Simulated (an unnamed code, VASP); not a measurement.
# One calculation of CS2, two programs

```
C S
1.0
     3.85418    0.00000    0.00000
     0.00000    3.85418    0.00000
     0.00000    0.00000    4.35945
C S
1 2
Direct
  0.00000 0.00000 0.00000
  0.00000 0.50000 0.00000
  0.50000 0.00000 0.00000
```

Alike in both runs: task relaxation of cell and atoms; functional PBE; dispersion D3(BJ); k mesh 4 × 4 × 4; occupations gaussian, width 0.1 eV; no spin polarisation.

|  | VASP | unnamed code |
| --- | --- | --- |
| version | VASP 6.6.1 | unnamed code |
| potentials or method | VASP PAW PBE potentials, release 64 (C, S), cutoff 600 eV | scalar-relativistic, plane waves, PAW |
| valence electrons in the cell | 16 | 16 |

|  | VASP | unnamed code | unnamed code less VASP |
| --- | --- | --- | --- |
| gap on the k mesh at the Fermi level, each at its own relaxed structure (eV) | none | none | - |
| relaxed volume (Å³/atom) | 13.75 | 17.21 | +3.466 |
| relaxed cell length with the largest relative difference (Å) | 2.769 | 3.525 | +0.7551 |

A gap of «none» marks a metal or a gap that the smearing closes. One of these differences is far larger than is usual between the two programs; its cause wasn't traced.

The k mesh is coarse, so the values compare programs but aren't converged. Noted on VASP's run: the volume moved by over 15 %.

Run times:

|  | VASP | unnamed code |
| --- | --- | --- |
| wall time | not given | 7.8 s |
| run on | 1 core | 1 thread |
| processor | Intel Xeon 8259CL | Arm Neoverse V1 |
| launch command | `mpirun -np 1 vasp_std > vasp.out` | `dft run input.yaml --threads 1 --pin off --max-ram 2560MiB --backend cpu --events-out ev --progress --plain --runs-dir out` |

Each time is that of a single run on a shared host, so it is rough. The unnamed code's time covers its whole relaxation, of 7 steps. The unnamed code was a development build. These times show the scale of the cost.
